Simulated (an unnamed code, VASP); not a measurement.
# Bi in VASP and in the unnamed code

POSCAR

```
Bi
1.0
   -2.4531850000      2.4531850000      2.6377770000
    2.4531850000     -2.4531850000      2.6377770000
    2.4531850000      2.4531850000     -2.6377770000
Bi
1
Direct
    0.0000000000      0.0000000000      0.0000000000
```

The input INCAR.step1:

```
SYSTEM = Bi
PREC = Accurate
ENCUT = 520
ISMEAR = -1
SIGMA = 0.0139
LREAL = .FALSE.
LASPH = .TRUE.
NELM = 80
NBANDS = 14
GGA = PE
ALGO = Normal
EDIFF = 1E-4
LWAVE = .TRUE.
LCHARG = .FALSE.
```

INCAR.step2

```
SYSTEM = Bi
PREC = Accurate
ENCUT = 520
EDIFF = 1E-6
ISMEAR = -1
SIGMA = 0.0139
LREAL = .FALSE.
LASPH = .TRUE.
NELM = 80
ALGO = Normal
ISIF = 2
LWAVE = .FALSE.
LCHARG = .TRUE.
METAGGA = R2SCAN
LMIXTAU = .TRUE.
LELF = .TRUE.
LVHAR = .TRUE.
NBANDS = 14
ISTART = 1
```

KPOINTS

```
Automatic mesh
0
G
  10 10 10
  0 0 0
```

Input for the unnamed code:

```yaml
crystal:
  lattice:
    - [-2.453185, 2.453185, 2.637777]
    - [2.453185, -2.453185, 2.637777]
    - [2.453185, 2.453185, -2.637777]
  atoms:
    - { symbol: Bi, position: [0.0, 0.0, 0.0] }
  symmetry: { tolerance: 0.0003 }
kpoints:
  mp_grid: { grid: [10, 10, 10], shift: [0, 0, 0] }
  band_path:
    path:
      - [0.0, 0.0, 0.0]
      - [0.0, 0.0, 0.5]
      - [0.25, 0.25, 0.25]
      - [0.0, 0.5, 0.0]
      - [0.0, 0.0, 0.0]
      - [0.5, 0.5, -0.5]
      - [0.46623424, 0.53376576, -0.46623424]
      - [-0.46623424, 0.46623424, 0.46623424]
      - [0.0, 0.0, 0.0]
      - [0.0, 0.0, 0.5]
      - [-0.43246847, 0.43246847, 0.5]
    npoints: 6
magnetization:
  spin_polarized: false
scf:
  occupations: { method: fermi_dirac, width: 0.0139 }
  lower_state_search: "off"
  max_iter: 200
hamiltonian:
  pseudopotentials: { kind: paw }
  xc: r2scan
basis:
  ecutwfc: 500
  fft_grid_basis: typed
output:
  forces: true
  stress: true
  eigenvalues: true
  bader: true
  populations: true
  elf: true
  write_potential: true
  volumetric_format: npy
  dos:
    e_range: [-12, 8]
    de: 0.05
    projected: { site_lists: { Bi: [Bi] } }
checkpoint:
  read: saved_state
```

Alike in both runs: task single point; functional r2SCAN; k mesh 10 × 10 × 10; occupations fermi-dirac, width 0.0139 eV; no spin polarisation.

```csv
,VASP,unnamed code
version,VASP 6.6.1,unnamed code
potentials or method,"VASP PAW PBE potentials, release 64 (Bi_d)",PAW plane waves
plane-wave cutoff (eV),520,500
valence electrons in the cell,15,15
```

|  | VASP | unnamed code | unnamed code less VASP |
| --- | --- | --- | --- |
| pressure (GPa) | -7.4 | -7.3 | +0.07 |
| traceless stress, the component that is largest in VASP (GPa) | -0.29 | -0.29 | -0.001 |

VASP's potentials were made for PBE, not for r2SCAN.

Spin-orbit coupling is off throughout.
